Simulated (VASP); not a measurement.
# Au (Fm-3m) in VASP: a series of runs

Au is run at these levels: PBE; tasks: electric field gradients.

All numbers are computed with VASP 6.6.1; they aren't measurements. Logs are shortened: lines on timing, memory, paths and dates and some standing lists are left out, and cuts for length are marked.

**1. The cell of the first run**

It takes space group Fm-3m (No. 225, cubic). The conventional cell has a = 4.157 Å, b = 4.157 Å, c = 4.157 Å, α = 90.00°, β = 90.00°, γ = 90.00°. Within 3.9 Å of Au (site symmetry m-3m) lie 12 Au at 2.94 Å.

**2. Electric field gradients, PBE**

INCAR

```
PREC = Accurate
ENCUT = 400
EDIFF = 1E-8
ISMEAR = -1
SIGMA = 0.03
LREAL = F
LASPH = T
NELM = 120
ALGO = Normal
ISIF = 2
LWAVE = F
LCHARG = F
GGA = PE
LEFG = T
NBANDS = 12
GGA_COMPAT = F
```

KPOINTS

```
regular mesh
0
Gamma
  14 14 14
```

POSCAR

```
Au
1.0
    0.0000000000      2.0785474462      2.0785474462
    2.0785474462      0.0000000000      2.0785474462
    2.0785474462      2.0785474462      0.0000000000
Au
1
Direct
    0.0000000000      0.0000000000      0.0000000000
```

Potentials or basis: VASP PAW PBE potentials, release 64 (Au).

Started as:

```bash
$ cat potpaw_PBE.64/Au/POTCAR > POTCAR
$ mpirun -np 1 vasp_std > vasp.out
```

OUTCAR:

```text
PREC = Accurate
   ENCUT = 400
   EDIFF = 1E-8
   ISMEAR = -1
   LREAL = F
   LASPH = T
   NELM = 120
   ISIF = 2
   GGA = PE

 ion  position               nearest neighbor table
   1  0.000  0.000  0.000-

  LATTYP: Found a face centered cubic cell.
 ALAT       =     4.1570948924

  Lattice vectors:

 A1 = (   0.0000000000,   2.0785474462,   2.0785474462)
 A2 = (   2.0785474462,   0.0000000000,   2.0785474462)
 A3 = (   2.0785474462,   2.0785474462,   0.0000000000)

Analysis of symmetry for initial positions (statically):
=====================================================================
 Subroutine PRICEL returns:
 Original cell was already a primitive cell.

 Routine SETGRP: Setting up the symmetry group for a
 face centered cubic supercell.

 Subroutine GETGRP returns: Found 48 space group operations
 (whereof 48 operations were pure point group operations)
 out of a pool of 48 trial point group operations.

The static configuration has the point symmetry O_h .

Analysis of symmetry for dynamics (positions and initial velocities):
=====================================================================
 Subroutine PRICEL returns:
 Original cell was already a primitive cell.

 Routine SETGRP: Setting up the symmetry group for a
 face centered cubic supercell.

 Subroutine GETGRP returns: Found 48 space group operations
 (whereof 48 operations were pure point group operations)
 out of a pool of 48 trial point group operations.

The dynamic configuration has the point symmetry O_h .

 Subroutine INISYM returns: Found 48 space group operations
 (whereof 48 operations are pure point group operations),
 and found     1 'primitive' translations

----------------------------------------------------------------------------------------

                                     Primitive cell

  volume of cell :      17.9601

  direct lattice vectors                    reciprocal lattice vectors
     0.000000000  2.078547446  2.078547446    -0.240552604  0.240552604  0.240552604
     2.078547446  0.000000000  2.078547446     0.240552604 -0.240552604  0.240552604
     2.078547446  2.078547446  0.000000000     0.240552604  0.240552604 -0.240552604

  length of vectors
[... 117 lines left out ...]
 number of electron      11.0000004 magnetization

 Free energy of the ion-electron system (eV)
  ---------------------------------------------------
  ext. energy  EPLUGINS =         0.00000000
  ---------------------------------------------------
  free energy    TOTEN  =        -3.21842891 eV

  energy without entropy =       -3.21777355  energy(sigma->0) =       -3.21810123

 E-fermi :   8.5391     XC(G=0): -12.4052

 val. band max:        8.4613638477   @ k =   0.5000   0.0714   0.0000
 cond. band min:       8.6060709597   @ k =   0.5000   0.3571   0.1429
 fundamental gap:      0.1447071121
 Fermi energy:         8.5390940588

 k-point     1 :       0.0000    0.0000    0.0000
  band No.  band energies     occupation
      1      -0.6904      2.00000
      2       4.2004      2.00000
      3       4.2004      2.00000
      4       4.2004      2.00000
      5       5.5804      2.00000
      6       5.5804      2.00000
      7      23.2039      0.00000
      8      26.9017      0.00000
      9      26.9017      0.00000
     10      26.9017      0.00000
     11      31.6414      0.00000
     12      35.7283      0.00000
[... 331 lines left out ...]
 k-point    24 :       0.2857    0.1429    0.0000
  band No.  band energies     occupation
      1       1.4406      2.00000
      2       3.5492      2.00000
      3       4.4684      2.00000
      4       4.8347      2.00000
      5       5.6367      2.00000
      6       6.0989      2.00000
      7      20.2636      0.00000
      8      24.5201      0.00000
      9      24.5579      0.00000
     10      26.4882      0.00000
     11      29.0531      0.00000
     12      32.6677      0.00000

 [... further k-points ...]
[... 5 lines left out ...]
  --------------------------------------------------------------------------------------
  -------------------------------------------------------------------------------------
  Total       -0.0268033     -0.0268033     -0.0268033      0.0000000      0.0000000     -0.0000000
  in kB       -2.3910546     -2.3910546     -2.3910546      0.0000000      0.0000000     -0.0000000
  external PRESSURE =      -2.3910546 kB  Pullay stress =       0.0000000 kB

 VOLUME and BASIS-vectors are now :
 -----------------------------------------------------------------------------
  energy-cutoff  :      400.00
  volume of cell :       17.96
      direct lattice vectors                 reciprocal lattice vectors
     0.000000000  2.078547446  2.078547446    -0.240552604  0.240552604  0.240552604
     2.078547446  0.000000000  2.078547446     0.240552604 -0.240552604  0.240552604
     2.078547446  2.078547446  0.000000000     0.240552604  0.240552604 -0.240552604

 POSITION                                       TOTAL-FORCE (eV/Angst)
 -----------------------------------------------------------------------------------
      0.00000      0.00000      0.00000         0.000000      0.000000      0.000000
 -----------------------------------------------------------------------------------
    total drift:                                0.000000      0.000000      0.000000

  FREE ENERGIE OF THE ION-ELECTRON SYSTEM (eV)
  ---------------------------------------------------
  free  energy   TOTEN  =        -3.2184289097 eV

  energy  without entropy=       -3.2177735488  energy(sigma->0) =       -3.21810123

 Electric field gradients (V/A^2)
---------------------------------------------------------------------
 ion       V_xx      V_yy      V_zz      V_xy      V_xz      V_yz
---------------------------------------------------------------------
   1       0.000    -0.000     0.000     0.000     0.000     0.000
---------------------------------------------------------------------

 Electric field gradients after diagonalization (V/A^2)
 (convention: |V_zz| > |V_xx| > |V_yy|)
----------------------------------------------------------------------
 ion       V_xx      V_yy      V_zz     asymmetry (V_yy - V_xx)/ V_zz
----------------------------------------------------------------------
   1      -0.000    -0.000     0.001       0.000
----------------------------------------------------------------------

           NMR quadrupolar parameters

 Cq : quadrupolar parameter    Cq=e*Q*V_zz/h
 eta: asymmetry parameters     (V_yy - V_xx)/ V_zz
 Q  : nuclear electric quadrupole moment in mb (millibarn)
----------------------------------------------------------------------
 ion       Cq(MHz)       eta       Q (mb)
----------------------------------------------------------------------
   1       0.000       0.000       1.000
----------------------------------------------------------------------
```

OSZICAR:

```text
N       E                     dE             d eps       ncg     rms          rms(c)
DAV:   1     0.384105935698E+02    0.38411E+02   -0.47545E+03  2720   0.644E+02
DAV:   2    -0.302185482617E+01   -0.41432E+02   -0.38961E+02  2972   0.158E+02
DAV:   3    -0.347996199647E+01   -0.45811E+00   -0.45787E+00  2992   0.162E+01
DAV:   4    -0.348153703872E+01   -0.15750E-02   -0.15750E-02  3060   0.109E+00
DAV:   5    -0.348154935275E+01   -0.12314E-04   -0.12314E-04  3000   0.929E-02    0.798E+00
DAV:   6    -0.323617084822E+01    0.24538E+00   -0.69074E-01  2724   0.662E+00    0.519E+00
DAV:   7    -0.322027478894E+01    0.15896E-01   -0.56080E-02  2984   0.191E+00    0.262E+00
DAV:   8    -0.321843559366E+01    0.18392E-02   -0.12354E-03  2744   0.280E-01    0.252E-01
DAV:   9    -0.321842278054E+01    0.12813E-04   -0.85274E-06  3064   0.248E-02    0.161E-02
DAV:  10    -0.321842890361E+01   -0.61231E-05   -0.30234E-06  2928   0.166E-02    0.316E-03
DAV:  11    -0.321842892846E+01   -0.24849E-07   -0.90218E-08  3016   0.227E-03    0.433E-04
DAV:  12    -0.321842891265E+01    0.15809E-07   -0.24164E-09  1976   0.449E-04    0.124E-04
DAV:  13    -0.321842890966E+01    0.29966E-08   -0.13743E-10  1604   0.110E-04
   1 F= -.32184289E+01 E0= -.32181012E+01  d E =-.655361E-03
```

stdout:

```text
POSCAR found type information on POSCAR Au
 POSCAR found :  1 types and       1 ions
 scaLAPACK will be used
 LDA part: xc-table for (Slater+PW92), standard interpolation
 POSCAR, INCAR and KPOINTS ok, starting setup
 FFT: planning ... GRIDC
 FFT: planning ... GRID_SOFT
 FFT: planning ... GRID
 WAVECAR not read
 entering main loop
ion   1
```

Wall time 16 s (1 thread of Intel Xeon (Emerald Rapids), shared host); peak memory 0.13 GiB.

Results:

```yaml
Free_energy: -3.2184 eV
Pressure: -0.2 GPa
Band_gap_on_the_k_mesh: zero (an odd number of electrons rules out a gap without spin polarisation)
Largest_electric_field_gradient_by_atom: under 0.05 V/Å² on every atom
```

Levels at points of the mesh, in eV from the Fermi level:
```tsv
k point	band 3	band 4	band 5	band 6	band 7	band 8	band 9	band 10
(0.00, 0.00, 0.00)	-4.34	-4.34	-2.96	-2.96	14.66	18.36	18.36	18.36
(0.50, 0.00, 0.00)	-4.37	-1.86	-1.86	-0.63	2.88	14.11	16.82	16.82
(0.50, 0.50, 0.00)	-1.91	-1.57	-1.57	1.25	5.44	9.94	9.94	16.73
```

Caveat: spin-orbit coupling is left out, which moves the levels of the heavy elements.

**3. Electric field gradients, PBE (17.60 Å³/atom)**

This run uses another cell than the first one, of 17.60 Å³/atom.

INCAR

```
PREC = Accurate ; ENCUT = 400
EDIFF = 1E-8 ; ISMEAR = -1
SIGMA = 0.03 ; LREAL = F
LASPH = T ; NELM = 120
ALGO = Normal ; ISIF = 2
LWAVE = F ; LCHARG = F
GGA = PE ; LEFG = T
NBANDS = 12 ; GGA_COMPAT = F
```

KPOINTS

```
Automatic mesh
0
Gamma
  14 14 14
```

POSCAR

```
Au
1.0
    0.0000000000      2.0645970430      2.0645970430
    2.0645970430      0.0000000000      2.0645970430
    2.0645970430      2.0645970430      0.0000000000
Au
1
Direct
    0.0000000000      0.0000000000      0.0000000000
```

Potentials or basis: VASP PAW PBE potentials, release 64 (Au).

Started as:

```bash
$ cat potpaw_PBE.64/Au/POTCAR > POTCAR
$ mpirun -np 1 vasp_std > vasp.out
```

OUTCAR:

```text
PREC = Accurate
   ENCUT = 400
   EDIFF = 1E-8
   ISMEAR = -1
   LREAL = F
   LASPH = T
   NELM = 120
   ISIF = 2
   GGA = PE

 ion  position               nearest neighbor table
   1  0.000  0.000  0.000-

  LATTYP: Found a face centered cubic cell.
 ALAT       =     4.1291940860

  Lattice vectors:

 A1 = (   0.0000000000,   2.0645970430,   2.0645970430)
 A2 = (   2.0645970430,   0.0000000000,   2.0645970430)
 A3 = (   2.0645970430,   2.0645970430,   0.0000000000)

Analysis of symmetry for initial positions (statically):
=====================================================================
 Subroutine PRICEL returns:
 Original cell was already a primitive cell.

 Routine SETGRP: Setting up the symmetry group for a
 face centered cubic supercell.

 Subroutine GETGRP returns: Found 48 space group operations
[... 539 lines left out ...]
  external PRESSURE =      27.5840672 kB  Pullay stress =       0.0000000 kB

 VOLUME and BASIS-vectors are now :
 -----------------------------------------------------------------------------
  energy-cutoff  :      400.00
  volume of cell :       17.60
      direct lattice vectors                 reciprocal lattice vectors
     0.000000000  2.064597043  2.064597043    -0.242178008  0.242178008  0.242178008
     2.064597043  0.000000000  2.064597043     0.242178008 -0.242178008  0.242178008
     2.064597043  2.064597043  0.000000000     0.242178008  0.242178008 -0.242178008

 POSITION                                       TOTAL-FORCE (eV/Angst)
 -----------------------------------------------------------------------------------
      0.00000      0.00000      0.00000        -0.000000     -0.000000     -0.000000
 -----------------------------------------------------------------------------------
    total drift:                                0.000000     -0.000000     -0.000000

  FREE ENERGIE OF THE ION-ELECTRON SYSTEM (eV)
  ---------------------------------------------------
  free  energy   TOTEN  =        -3.2154539894 eV

  energy  without entropy=       -3.2148886950  energy(sigma->0) =       -3.21517134

 Electric field gradients (V/A^2)
---------------------------------------------------------------------
 ion       V_xx      V_yy      V_zz      V_xy      V_xz      V_yz
---------------------------------------------------------------------
   1       0.000    -0.000     0.000     0.000     0.000     0.000
---------------------------------------------------------------------

 Electric field gradients after diagonalization (V/A^2)
 (convention: |V_zz| > |V_xx| > |V_yy|)
----------------------------------------------------------------------
 ion       V_xx      V_yy      V_zz     asymmetry (V_yy - V_xx)/ V_zz
----------------------------------------------------------------------
   1      -0.000    -0.000     0.001       0.000
----------------------------------------------------------------------

           NMR quadrupolar parameters

 Cq : quadrupolar parameter    Cq=e*Q*V_zz/h
 eta: asymmetry parameters     (V_yy - V_xx)/ V_zz
 Q  : nuclear electric quadrupole moment in mb (millibarn)
----------------------------------------------------------------------
 ion       Cq(MHz)       eta       Q (mb)
----------------------------------------------------------------------
   1       0.000       0.000       1.000
----------------------------------------------------------------------
```

OSZICAR:

```text
N       E                     dE             d eps       ncg     rms          rms(c)
DAV:   1     0.394037109604E+02    0.39404E+02   -0.47373E+03  2760   0.647E+02
DAV:   2    -0.296623295807E+01   -0.42370E+02   -0.39902E+02  2932   0.162E+02
DAV:   3    -0.347819142602E+01   -0.51196E+00   -0.51130E+00  2992   0.169E+01
DAV:   4    -0.347991895634E+01   -0.17275E-02   -0.17274E-02  3000   0.114E+00
DAV:   5    -0.347993203654E+01   -0.13080E-04   -0.13080E-04  3040   0.940E-02    0.850E+00
DAV:   6    -0.323469843019E+01    0.24523E+00   -0.67254E-01  2700   0.658E+00    0.547E+00
DAV:   7    -0.321742775899E+01    0.17271E-01   -0.60886E-02  2960   0.200E+00    0.267E+00
DAV:   8    -0.321545953577E+01    0.19682E-02   -0.13755E-03  2788   0.299E-01    0.253E-01
DAV:   9    -0.321544817963E+01    0.11356E-04   -0.75838E-06  3008   0.234E-02    0.142E-02
DAV:  10    -0.321545397209E+01   -0.57925E-05   -0.27772E-06  2940   0.159E-02    0.224E-03
DAV:  11    -0.321545400620E+01   -0.34102E-07   -0.76466E-08  3028   0.208E-03    0.479E-04
DAV:  12    -0.321545399327E+01    0.12924E-07   -0.21608E-09  1996   0.428E-04    0.809E-05
DAV:  13    -0.321545398936E+01    0.39144E-08   -0.12993E-10  1564   0.111E-04
   1 F= -.32154540E+01 E0= -.32151713E+01  d E =-.565294E-03
```

It took 18 s on 1 thread of Intel Xeon 8481C, shared host; peak memory 0.13 GiB.

Results:

- Free energy: -3.2155 eV
- Pressure: 2.8 GPa
- Band gap on the k mesh: zero (an odd number of electrons rules out a gap without spin polarisation)
- Largest electric field gradient by atom: under 0.05 V/Å² on every atom

Levels at points of the mesh, in eV from the Fermi level:
```tsv
k point	band 4	band 5	band 6	band 7	band 8	band 9
(0.00, 0.00, 0.00)	-4.45	-3.02	-3.02	14.64	18.45	18.45
(0.50, 0.00, 0.00)	-1.88	-1.88	-0.73	2.97	14.08	16.97
(0.50, 0.50, 0.00)	-1.58	-1.58	1.19	5.59	9.99	9.99
```

Caveat: spin-orbit coupling is left out, which moves the levels of the heavy elements.

(Part 1 of 2 ends here.)

The gap in the log of VASP goes by the Fermi energy; the results here count the filled bands.